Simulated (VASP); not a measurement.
# SrCdCl4 (P-3m1) in VASP: notebook

The runs below take SrCdCl4 through relaxation of cell and atoms, with PBE+D3(BJ).

All numbers are computed with VASP 6.6.1; they aren't measurements. Logs are shortened: lines on timing, memory, paths and dates and some standing lists are left out, and cuts for length are marked.

## 1. The cell of the first run

It takes space group P-3m1 (No. 164, trigonal). Conventional cell: a = 3.971 Å, b = 3.971 Å, c = 11.363 Å, α = 90.00°, β = 90.00°, γ = 120.00°. Within 4.0 Å of Sr (site symmetry -3m) lie 6 Cl at 3.05 Å and 6 Sr at 3.97 Å. Within 3.4 Å of Cd (site symmetry -3m) lie 6 Cl at 2.60 Å. Within 4.0 Å of Cl (site symmetry 3m) lie 3 Sr at 3.05 Å and 9 Cl at 3.35 to 3.97 Å. Within 3.4 Å of Cl (site symmetry 3m) lie 3 Cd at 2.60 Å and 6 Cl at 3.35 to 3.36 Å.

## 2. Relaxation of cell and atoms, PBE+D3(BJ)

Contents of INCAR:

```
  PREC = Accurate
  ENCUT = 600
  EDIFF = 1E-6
  ISMEAR = 0
  SIGMA = 0.1
  LREAL = False
  LASPH = True
  NELM = 60
  ALGO = Normal
  ISIF = 3
  LWAVE = False
  LCHARG = False
  GGA = PE
  IVDW = 12
  IBRION = 2
  NSW = 90
  EDIFFG = -0.04
```

Contents of KPOINTS:

```
regular mesh
0
Gamma
  6 6 2
```

Contents of POSCAR:

```
SrCdCl4
1.0
    3.9705960500      0.0000000000      0.0000000000
   -1.9852980300      3.4386370500      0.0000000000
    0.0000000000      0.0000000000     11.3625788800
Sr Cd Cl
1 1 4
Direct
    0.0000000000      0.0000000000      0.0000000000
    0.0000000000      0.0000000000      0.5000000000
    0.3333333300      0.6666666700      0.8229462200
    0.6666666700      0.3333333300      0.1770537800
    0.3333333300      0.6666666700      0.3920404900
    0.6666666700      0.3333333300      0.6079595100
```

Potentials or basis: VASP PAW PBE potentials, release 64 (Sr_sv, Cd, Cl).

On the command line:

```
> cat potpaw_PBE.64/Sr_sv/POTCAR potpaw_PBE.64/Cd/POTCAR potpaw_PBE.64/Cl/POTCAR > POTCAR
> mpirun -np 1 vasp_std > vasp.out
```

OUTCAR:

```text
PREC = Accurate
   ENCUT = 600
   EDIFF = 1E-6
   ISMEAR = 0
   LREAL = False
   LASPH = True
   NELM = 60
   ISIF = 3
   GGA = PE
   IVDW = 12
   IBRION = 2
   NSW = 90
   EDIFFG = -0.04
 IVDW          = 12

 ion  position               nearest neighbor table
   1  0.000  0.000  0.000-   3 3.05   4 3.05   4 3.05   3 3.05   4 3.05   3 3.05
   2  0.000  0.000  0.500-   5 2.60   6 2.60   6 2.60   5 2.60   6 2.60   5 2.60
   3  0.333  0.667  0.823-   1 3.05   1 3.05   1 3.05
   4  0.667  0.333  0.177-   1 3.05   1 3.05   1 3.05
   5  0.333  0.667  0.392-   2 2.60   2 2.60   2 2.60
   6  0.667  0.333  0.608-   2 2.60   2 2.60   2 2.60

  LATTYP: Found a hexagonal cell.
 ALAT       =     3.9705960500
 C/A-ratio  =     2.8616809005

  Lattice vectors:

 A1 = (   3.9705960500,   0.0000000000,   0.0000000000)
 A2 = (  -1.9852980300,   3.4386370500,   0.0000000000)
 A3 = (   0.0000000000,   0.0000000000,  11.3625788800)

Analysis of symmetry for initial positions (statically):
=====================================================================
 Subroutine PRICEL returns:
 Original cell was already a primitive cell.

 Routine SETGRP: Setting up the symmetry group for a
 hexagonal supercell.

 Subroutine GETGRP returns: Found 12 space group operations
 (whereof 12 operations were pure point group operations)
 out of a pool of 24 trial point group operations.

The static configuration has the point symmetry D_3d.

Analysis of symmetry for dynamics (positions and initial velocities):
=====================================================================
 Subroutine PRICEL returns:
 Original cell was already a primitive cell.

 Routine SETGRP: Setting up the symmetry group for a
 hexagonal supercell.

 Subroutine GETGRP returns: Found 12 space group operations
 (whereof 12 operations were pure point group operations)
 out of a pool of 24 trial point group operations.

The dynamic configuration has the point symmetry D_3d.

 Subroutine INISYM returns: Found 12 space group operations
 (whereof 12 operations are pure point group operations),
 and found     1 'primitive' translations

----------------------------------------------------------------------------------------

                                     Primitive cell

  volume of cell :     155.1383

  direct lattice vectors                    reciprocal lattice vectors
     3.970596050  0.000000000  0.000000000     0.251851356  0.145406449  0.000000000
    -1.985298030  3.438637050  0.000000000     0.000000000  0.290812896  0.000000000
     0.000000000  0.000000000 11.362578880     0.000000000  0.000000000  0.088008190

  length of vectors
     3.970596050  3.970596055 11.362578880     0.290812897  0.290812896  0.088008190

  position of ions in fractional coordinates (direct lattice)
     0.000000000  0.000000000  0.000000000
     0.000000000  0.000000000  0.500000000
     0.333333330  0.666666670  0.822946220
     0.666666670  0.333333330  0.177053780
     0.333333330  0.666666670  0.392040490
     0.666666670  0.333333330  0.607959510

  ion indices of the primitive-cell ions
   primitive index   ion index
                 1           1
                 2           2
                 3           3
                 4           4
                 5           5
                 6           6

----------------------------------------------------------------------------------------

 KPOINTS: regular mesh

Automatic generation of k-mesh.
 Grid dimensions read from file:
 generate k-points for:    6    6    2

 Generating k-lattice:

  Cartesian coordinates                     Fractional coordinates (reciprocal lattice)
     0.041975226  0.024234408  0.000000000     0.166666667  0.000000000  0.000000000
     0.000000000  0.048468816  0.000000000     0.000000000  0.166666667  0.000000000
     0.000000000  0.000000000  0.044004095     0.000000000  0.000000000  0.500000000

  Length of vectors
     0.048468816  0.048468816  0.044004095

  Shift w.r.t. Gamma in fractional coordinates (k-lattice)
     0.000000000  0.000000000  0.000000000

 Subroutine IBZKPT returns following result:
 ===========================================

 Found     14 irreducible k-points:

 Following reciprocal coordinates:
            Coordinates               Weight
  0.000000  0.000000  0.000000      1.000000
  0.166667  0.000000  0.000000      6.000000
  0.333333  0.000000  0.000000      6.000000
  0.500000  0.000000  0.000000      3.000000
  0.166667  0.166667  0.000000      6.000000
  0.333333  0.166667  0.000000     12.000000
  0.333333  0.333333  0.000000      2.000000
  0.000000  0.000000  0.500000      1.000000
  0.166667  0.000000  0.500000      6.000000
  0.333333  0.000000  0.500000      6.000000
  0.500000  0.000000  0.500000      3.000000
  0.166667  0.166667  0.500000      6.000000
  0.333333  0.166667  0.500000     12.000000
  0.333333  0.333333  0.500000      2.000000
   k-points           NKPTS =     14   k-points in BZ     NKDIM =     14   number of bands    NBANDS=     30
   number of dos      NEDOS =    301   number of ions     NIONS =      6
   total plane-waves  NPLWV =  98304
   dimension x,y,z NGX =    32 NGY =   32 NGZ =   96
   dimension x,y,z NGXF=    64 NGYF=   64 NGZF=  192
   ions per type =               1   1   4
   NGX,Y,Z   is equivalent  to a cutoff of  13.40, 13.40, 14.05 a.u.
   NGXF,Y,Z  is equivalent  to a cutoff of  26.80, 26.80, 28.09 a.u.
 SYSTEM =  unknown system
   PREC   = accura    normal or accurate (medium, high low for compatibility)
   ISTART =      0    job   : 0-new  1-cont  2-samecut
   ICHARG =      2    charge: 1-file 2-atom 10-const
   ISPIN  =      1    spin polarized calculation?
   LNONCOLLINEAR =      F non collinear calculations
   LSORBIT =      F    spin-orbit coupling
   LASPH  =      T    aspherical Exc in radial PAW
   ENCUT  =  600.0 eV  44.10 Ry    6.64 a.u.   7.93  7.93 22.69*2*pi/ulx,y,z
   NELM   =     60;   NELMIN=  2; NELMDL= -5     # of ELM steps
   EDIFF  = 0.1E-05   stopping-criterion for ELM
   LREAL  =      F    real-space projection
   EDIFFG = -.4E-01   stopping-criterion for IOM
   NSW    =     90    number of steps for IOM
   IBRION =      2    ionic relax: 0-MD 1-quasi-New 2-CG
   NFREE  =      1    steps in history (QN), initial steepest desc. (CG)
   ISIF   =      3    stress and relaxation
   ISYM   =      2    0-nonsym 1-usesym 2-fastsym
   POTIM  = 0.5000    time-step for ionic-motion
   TEBEG  =    0.0;   TEEND  =   0.0 temperature during run
   PSTRESS=    0.0 pullay stress
   NELECT =      50.0000    total number of electrons
   NUPDOWN=      -1.0000    fix difference up-down
   EMIN   =  10.00;   EMAX   =-10.00  energy-range for DOS
   EFERMI =   0.00;   METHOD = LEGACY
   ISMEAR =     0;   SIGMA  =   0.10  broadening in eV -4-tet -1-fermi 0-gaus
   EFERMI_NEDOS =   21; number of points for ismear=-14 and -15
   IALGO  =     38    algorithm
   IMIX   =      4    mixing-type and parameters
     AMIX     =   0.40;   BMIX     =  1.00
     AMIX_MAG =   1.60;   BMIX_MAG =  1.00
  volume/ion in A,a.u.               =      25.86       174.49
  Fermi-wavevector in a.u.,A,eV,Ry     =   1.122428  2.121081 17.141228  1.259845
  Thomas-Fermi vector in A             =   2.259088
   LORBIT       =      0    0 simple, 1 ext, 2 COOP (PROOUT), +10 PAW based schemes
   GGA     = PE    functional components
   LHFCALC =     F    Hartree Fock is set to
   AEXX    =    0.0000 exact exchange contribution
   IVDW    =    12    specifies the selected vdW correction
   LEPSILON=     F    determine dielectric tensor
   LRPA    =     F    only Hartree local field effects (RPA)
 conjugate gradient relaxation of ions
 non-spin polarized calculation
 Gauss-broadening in eV      SIGMA  =   0.10
  energy-cutoff  :      600.00
  volume of cell :      155.14
 maximum number of plane-waves:      5220
 NGX is ok and might be reduce to    32

--------------------------------------- Ionic step        1  -------------------------------------------

 number of electron      49.9999997 magnetization

 Free energy of the ion-electron system (eV)
  ---------------------------------------------------
  ext. energy  EPLUGINS =         0.00000000
  ---------------------------------------------------
  free energy    TOTEN  =       -18.89190031 eV

  energy without entropy =      -18.89190031  energy(sigma->0) =      -18.89190031

------------------------ aborting loop because EDIFF is reached ----------------------------------------

 Edisp (eV)   -1.43936

 E8    (eV) :    -0.5825

  FORCE on cell =-STRESS in cart. coord.  units (eV):
  Direction    XX          YY          ZZ          XY          YZ          ZX
  --------------------------------------------------------------------------------------
  -------------------------------------------------------------------------------------
  Total       2.40061     2.40061    -2.61805    -0.00000     0.00000     0.00000
  in kB      24.79205    24.79205   -27.03772    -0.00000     0.00000     0.00000
  external pressure =        7.52 kB  Pullay stress =        0.00 kB
[... 109 lines left out ...]
  FREE ENERGIE OF THE ION-ELECTRON SYSTEM (eV)
  ---------------------------------------------------
  free  energy   TOTEN  =       -21.1623923027 eV

  energy  without entropy=      -21.1623923027  energy(sigma->0) =      -21.16239230

 E-fermi :   0.0183     XC(G=0):  -8.3906

 val. band max:       -0.4100912406   @ k =   0.0000   0.0000   0.0000
 cond. band min:       2.8471868155   @ k =   0.0000   0.0000   0.0000
 fundamental gap:      3.2572780560
 Fermi energy:         0.0182616849

 k-point     1 :       0.0000    0.0000    0.0000
  band No.  band energies     occupation
      1     -32.8647      2.00000
      2     -15.3660      2.00000
      3     -14.8549      2.00000
      4     -14.8549      2.00000
      5     -13.8592      2.00000
      6     -13.4072      2.00000
[... 451 lines left out ...]
     29       6.4997      0.00000
     30       8.1930      0.00000

[... ionic steps 4 to 9 ...]

--------------------------------------- Ionic step       10  -------------------------------------------

 number of electron      50.0000003 magnetization

------------------------ aborting loop because EDIFF is reached ----------------------------------------

 Edisp (eV)   -1.30039

 E8    (eV) :    -0.5261
[... 77 lines left out ...]
  energy  without entropy=      -21.2917608026  energy(sigma->0) =      -21.29176080

--------------------------------------- Ionic step       12  -------------------------------------------

 number of electron      50.0000005 magnetization

 Free energy of the ion-electron system (eV)
  ---------------------------------------------------
  ext. energy  EPLUGINS =         0.00000000
  ---------------------------------------------------
  free energy    TOTEN  =       -19.98691523 eV

  energy without entropy =      -19.98691523  energy(sigma->0) =      -19.98691523

 E-fermi :  -0.0318     XC(G=0):  -8.3344

 val. band max:       -0.5067898280   @ k =   0.0000   0.0000   0.0000
 cond. band min:       2.8440499939   @ k =   0.0000   0.0000   0.0000
 fundamental gap:      3.3508398219
 Fermi energy:        -0.0317615698

 k-point     1 :       0.0000    0.0000    0.0000
  band No.  band energies     occupation
      1     -33.0399      2.00000
      2     -15.4964      2.00000
      3     -15.0206      2.00000
      4     -15.0206      2.00000
      5     -13.9416      2.00000
      6     -13.4755      2.00000
[... 488 lines left out ...]
  FREE ENERGIE OF THE ION-ELECTRON SYSTEM (eV)
  ---------------------------------------------------
  free  energy   TOTEN  =       -21.2922375029 eV

  energy  without entropy=      -21.2922375029  energy(sigma->0) =      -21.29223750

 reached required accuracy - stopping structural energy minimisation
```

Wall time 26 min (1 thread of AMD EPYC, shared host); peak memory 0.35 GiB.

Results:

```
Free energy                           : -21.2922 eV
Relaxed volume                        : 27.86 Å³/atom
Relaxed cell                          : a = 4.122 Å, b = 4.122 Å, c = 11.361 Å, α = 90.00°, β = 90.00°, γ = 120.00°
Space group after relaxing (to 0.1 Å) : P-3m1 (No. 164)
Energy gained by relaxing             : 160.2 meV/atom
Ionic steps                           : 12
Pressure after relaxing               : 0.0 GPa
Largest force after relaxing          : 0.038 eV/Å
Band gap on the k mesh                : 3.35 eV
Dispersion energy per atom            : -0.218 eV
```

Forces on the atoms (eV/Å):
```
Sr   0.000  0.000  0.000
Cd   0.000  0.000  0.000
Cl   0.000  0.000  0.038
Cl   0.000  0.000 -0.038
Cl   0.000  0.000  0.003
Cl   0.000  0.000 -0.003
```

Step by step:
```tsv
step	energy change (eV)	largest force (eV/Å)	pressure (GPa)	volume (Å³)
1	0.0000	1.8829	0.75	155.14
2	-0.4385	1.4438	-0.01	157.79
3	-0.8311	0.6294	-0.92	162.60
4	-0.8489	0.4632	-1.05	163.58
5	-0.8921	0.0894	0.97	157.78
6	-0.8931	0.1400	0.69	158.51
7	-0.9199	0.0732	0.52	160.36
8	-0.9511	0.1267	0.21	165.36
9	-0.9569	0.1204	-0.22	167.40
10	-0.9570	0.1194	-0.31	167.82
11	-0.9605	0.0435	-0.09	167.40
12	-0.9610	0.0383	0.03	167.17
```

Final structure:
```
Sr Cd Cl
1.0
     4.12198    0.00000    0.00000
    -2.06099    3.56974    0.00000
     0.00000    0.00000   11.36093
Sr Cd Cl
1 1 4
Cartesian
  0.0000 0.0000 0.0000
  0.0000 0.0000 5.6805
  0.0000 2.3798 9.7926
  2.0610 1.1899 1.5683
  0.0000 2.3798 4.3750
  2.0610 1.1899 6.9859
```

Levels at points of the mesh, in eV from the valence-band top:
| k point | band 22 | band 23 | band 24 | band 25 | band 26 | band 27 | band 28 | band 29 |
| --- | --- | --- | --- | --- | --- | --- | --- | --- |
| (0.00, 0.00, 0.00) | -0.52 | -0.38 | -0.38 | 0.00 | 3.35 | 5.94 | 6.23 | 6.59 |
| (0.50, 0.00, 0.00) | -0.80 | -0.53 | -0.22 | -0.20 | 4.44 | 5.28 | 6.93 | 8.02 |
| (0.00, 0.00, 0.50) | -0.58 | -0.35 | -0.35 | -0.31 | 3.46 | 5.70 | 6.33 | 6.59 |
| (0.50, 0.00, 0.50) | -0.86 | -0.75 | -0.20 | -0.12 | 4.45 | 5.23 | 6.97 | 7.89 |

A k mesh can miss the band edges.

## 3. Relaxation of cell and atoms, PBE+D3(BJ)

This run uses another cell than the first one, of 27.93 Å³/atom.

Contents of INCAR:

```
ALGO = Normal
EDIFF = 1E-6
EDIFFG = -0.01
ENCUT = 600
GGA = PE
IBRION = 2
ISIF = 3
ISMEAR = 0
IVDW = 12
LASPH = True
LCHARG = False
LREAL = False
LWAVE = False
NELM = 100
NSW = 100
PREC = Accurate
SIGMA = 0.02
```

Contents of KPOINTS:

```
k-points
0
Gamma
  6 6 2
```

Contents of POSCAR:

```
SrCdCl4
1.0
    4.1191382916      0.0000000000      0.0000000000
   -2.0595691458      3.5672784022      0.0000000000
    0.0000000000      0.0000000000     11.4052895805
Sr Cd Cl
1 1 4
Direct
    0.0000000000      0.0000000000      0.0000000000
    0.0000000000      0.0000000000      0.5000000000
    0.3333333333      0.6666666667      0.8634813194
    0.6666666667      0.3333333333      0.1365186806
    0.3333333333      0.6666666667      0.3852661713
    0.6666666667      0.3333333333      0.6147338287
```

Potentials or basis: VASP PAW PBE potentials, release 64 (Sr_sv, Cd, Cl).

On the command line:

```
> cat potpaw_PBE.64/Sr_sv/POTCAR potpaw_PBE.64/Cd/POTCAR potpaw_PBE.64/Cl/POTCAR > POTCAR
> mpirun -np 1 vasp_std > vasp.out
```

Wall time 13 min (1 thread of AMD EPYC, shared host); peak memory 0.39 GiB.

It converged, with:

| Property | Result |
| --- | --- |
| Free energy | -21.2953 eV |
| Relaxed volume | 28.05 Å³/atom |
| Relaxed cell | a = 4.122 Å, b = 4.122 Å, c = 11.437 Å, α = 90.00°, β = 90.00°, γ = 120.00° |
| Space group after relaxing (to 0.1 Å) | P-3m1 (No. 164) |
| Energy gained by relaxing | 0.1 meV/atom |
| Ionic steps | 7 |
| Pressure after relaxing | 0.0 GPa |
| Largest force after relaxing | 0.005 eV/Å |
| Band gap on the k mesh | 3.36 eV |
| Dispersion energy per atom | -0.216 eV |

Forces on the atoms (eV/Å):
```
Sr   0.000  0.000  0.000
Cd   0.000  0.000  0.000
Cl   0.000  0.000  0.004
Cl   0.000  0.000 -0.004
Cl   0.000  0.000  0.005
Cl   0.000  0.000 -0.005
```

Step by step:
```
step  energy change (eV)  largest force (eV/Å)  pressure (GPa)  volume (Å³)
   1              0.0000                0.0298            0.15       167.59
   2             -0.0003                0.0188           -0.01       168.23
   3             -0.0003                0.0179           -0.02       168.20
   4             -0.0003                0.0166            0.01       168.16
   5             -0.0003                0.0174            0.01       168.18
   6             -0.0004                0.0141            0.00       168.22
   7             -0.0005                0.0052            0.00       168.32
```

Final structure:
```
Sr Cd Cl
1.0
     4.12232    0.00000    0.00000
    -2.06116    3.57003    0.00000
     0.00000    0.00000   11.43702
Sr Cd Cl
1 1 4
Cartesian
  0.0000 0.0000 0.0000
  0.0000 0.0000 5.7185
  0.0000 2.3800 9.8736
  2.0612 1.1900 1.5634
  0.0000 2.3800 4.4096
  2.0612 1.1900 7.0274
```

Levels at points of the mesh, in eV from the valence-band top:
```csv
k point,band 23,band 24,band 25,band 26,band 27,band 28
"(0.00, 0.00, 0.00)",-0.36,-0.36,0.00,3.36,5.95,6.24
"(0.50, 0.00, 0.00)",-0.53,-0.21,-0.19,4.44,5.32,6.94
"(0.00, 0.00, 0.50)",-0.34,-0.34,-0.31,3.46,5.72,6.34
"(0.50, 0.00, 0.50)",-0.75,-0.19,-0.12,4.45,5.27,6.98
```
